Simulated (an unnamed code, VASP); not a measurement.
Two plane-wave programs on Sn2Sb3Te

```
Sn Sb Te
1.0
     4.40842    0.00000    0.00000
    -2.20421    3.81780    0.00000
     0.00000    0.00000   10.75742
Sn Sb Te
2 3 1
Direct
  0.66667 0.33333 0.33524
  0.33333 0.66667 0.66476
  0.33333 0.66667 0.17564
  0.66667 0.33333 0.82436
  0.00000 0.00000 0.50000
  0.00000 0.00000 0.00000
```

Alike in both runs: functional PBE; k mesh 12 × 12 × 4; occupations gaussian, width 0.1 eV; no spin polarisation.

The unnamed code relaxed the structure, and its values are those at the end. VASP's run is a single point on that final structure, the one shown.

|  | VASP | unnamed code |
| --- | --- | --- |
| version | VASP 6.6.1 | unnamed code |
| potentials or method | VASP PAW PBE potentials, release 64 (Sn_d, Sb, Te) | scalar-relativistic, plane waves, PAW |
| plane-wave cutoff (eV) | 520 | 420 |
| valence electrons in the cell | 49 | 89 |

```csv
,VASP,unnamed code,unnamed code less VASP
gap on the k mesh at the Fermi level (eV),none,none,-
pressure (GPa),-0.1,0.0,+0.05
```

A gap of «none» marks a metal or a gap that the smearing closes. VASP's potentials hold 49 valence electrons a cell and the unnamed code's 89, so a difference there can come from the potentials and not from the codes.

Neither program's run includes spin-orbit coupling.

Time and hardware:

- unnamed code: 243 s of wall time on 1 thread of an Intel Xeon Platinum 8259CL (Skylake/Cascade Lake), started by `dft run input.yaml --threads 1 --pin off --max-ram 2560MiB --backend cpu --events-out ev --progress --plain --runs-dir out`.

Each run was timed once on a shared host, so it is rough. The unnamed code's time covers its whole relaxation, of 5 steps. The unnamed code was a development build. These times show the scale of the cost.
